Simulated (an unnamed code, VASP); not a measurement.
# Ba: VASP beside the unnamed code

```
CELL_PARAMETERS angstrom
4.49207 0.00000 0.00000
-2.24603 3.89024 0.00000
0.00000 0.00000 14.67094
ATOMIC_POSITIONS crystal
Ba 0.00000 0.00000 0.00000
Ba 0.00000 0.00000 0.50000
Ba 0.33333 0.66667 0.75000
Ba 0.66667 0.33333 0.25000
```

Alike in both runs: functional PBE; k mesh 12 × 12 × 4; occupations gaussian, width 0.1 eV; no spin polarisation.

The unnamed code relaxed the structure, and its values are those at the end. VASP's run is a single point on that final structure, the one shown.

```csv
,VASP,unnamed code
version,VASP 6.6.1,unnamed code
potentials or method,"VASP PAW PBE potentials, release 64 (Ba_sv)","scalar-relativistic, plane waves, PAW"
plane-wave cutoff (eV),520,420
valence electrons in the cell,40,40
```

```tsv
	VASP	unnamed code	unnamed code less VASP
gap on the k mesh at the Fermi level (eV)	none	none	-
pressure (GPa)	0.0	0.0	-0.04
```

A gap of «none» marks a metal or a gap that the smearing closes. The functional is the same, so the differences come from potentials, cutoffs and numerics.

Neither program's run includes spin-orbit coupling.
